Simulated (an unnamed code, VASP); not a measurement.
# CoSn3 in VASP and in the unnamed code

POSCAR

```
CoSn3
1.0
    4.2557164470      0.0000000000      0.0000000000
    0.0000000000      4.2557164470      0.0000000000
    0.0000000000      0.0000000000      4.2557164470
Sn Co
3 1
Direct
    0.0000000000      0.5000000000      0.5000000000
    0.5000000000      0.0000000000      0.5000000000
    0.5000000000      0.5000000000      0.0000000000
    0.0000000000      0.0000000000      0.0000000000
```

INCAR.step1

```
SYSTEM = CoSn3
PREC = Accurate
ENCUT = 600
ISMEAR = 0
SIGMA = 0.1
LREAL = .FALSE.
LASPH = .TRUE.
NELM = 150
ISPIN = 2
MAGMOM = 0 0 0 1.97
LMAXMIX = 4
GGA = PE
ALGO = Normal
EDIFF = 1E-4
LWAVE = .TRUE.
LCHARG = .FALSE.
KPAR = 4
```

File INCAR.step2:

```
SYSTEM = CoSn3
PREC = Accurate
ENCUT = 600
EDIFF = 1E-6
ISMEAR = 0
SIGMA = 0.1
LREAL = .FALSE.
LASPH = .TRUE.
NELM = 150
ALGO = Normal
ISIF = 3
LWAVE = .FALSE.
LCHARG = .FALSE.
ISPIN = 2
MAGMOM = 0 0 0 1.97
LORBIT = 11
LMAXMIX = 4
METAGGA = R2SCAN
LMIXTAU = .TRUE.
IBRION = 2
NSW = 100
EDIFFG = -0.05
ISTART = 1
KPAR = 4
```

Contents of KPOINTS:

```
regular mesh
0
G
  6 6 6
  0 0 0
```

Input for the unnamed code:

```yaml
crystal:
  lattice:
    - [4.255716447, 0.0, 0.0]
    - [0.0, 4.255716447, 0.0]
    - [0.0, 0.0, 4.255716447]
  atoms:
    - { symbol: Sn, position: [0.0, 0.5, 0.5] }
    - { symbol: Sn, position: [0.5, 0.0, 0.5] }
    - { symbol: Sn, position: [0.5, 0.5, 0.0] }
    - { symbol: Co, position: [0.0, 0.0, 0.0], spin: 1.97 }
basis:
  ecutwfc: 500
kpoints:
  mp_grid: { grid: [6, 6, 6] }
hamiltonian:
  xc: r2scan
scf:
  occupations: { method: gaussian, width: 0.1 }
output:
  forces: true
  stress: true
  eigenvalues: true
  populations: true
magnetization:
  spin_polarized: true
relax:
  adjacent_minimum: "off"
  f_tol: 0.05
  max_steps: 80
  cell: { stress_tol: 0.5 }
```

Alike in both runs: task relaxation of cell and atoms; functional r2SCAN; k mesh 6 × 6 × 6; occupations gaussian, width 0.1 eV; collinear spin.

|  | VASP | unnamed code |
| --- | --- | --- |
| version | VASP 6.6.1 | unnamed code |
| potentials or method | VASP PAW PBE potentials, release 64 (Sn_d, Co) | scalar-relativistic, plane waves, PAW |
| plane-wave cutoff (eV) | 600 | 500 |
| valence electrons in the cell | 51 | 59 |

The unnamed code gave:

```
gap on the k mesh at the Fermi level, each at its own relaxed structure (eV)  : none
net moment per atom (μB)                                                      : 0.50
size of the moment on the site where the two differ most (μB)                 : 2.08
relaxed volume (Å³/atom)                                                      : 22.62
relaxed length of the cell vector where the two differ most in proportion (Å) : 4.489
```

**Question.** What did VASP give for the same quantities?

**Answer.** gap on the k mesh at the Fermi level, each at its own relaxed structure (eV): none; net moment per atom (μB): 0.50; size of the moment on the site where the two differ most (μB): 2.04; relaxed volume (Å³/atom): 22.68; relaxed length of the cell vector where the two differ most in proportion (Å): 4.493.

VASP's potentials were made for PBE, not for r2SCAN. Site moments also hang on the region over which each program counts them. A gap of «none» marks a metal or a gap that the smearing closes. VASP's potentials hold 51 valence electrons a cell and the unnamed code's 59, so a difference there can come from the potentials and not from the codes.

Noted on VASP's run: the volume moved by over 15 %.

Time and hardware:

|  | VASP | unnamed code |
| --- | --- | --- |
| wall time | not given | 120 s |
| run on | 4 cores (one MPI rank each) | 1 thread |
| processor | virtual AMD Turin | Arm Neoverse V1 |
| launch command | `mpirun -np 4 vasp_std > vasp.out` | `dft run input.yaml --threads 1 --pin off --max-ram 2560MiB --backend cpu --events-out ev --progress --plain --runs-dir out` |

Each time is that of a single run on a shared host, so it is rough. The unnamed code's time covers its whole relaxation, of 4 steps. The unnamed code was a development build. These times show the scale of the cost.
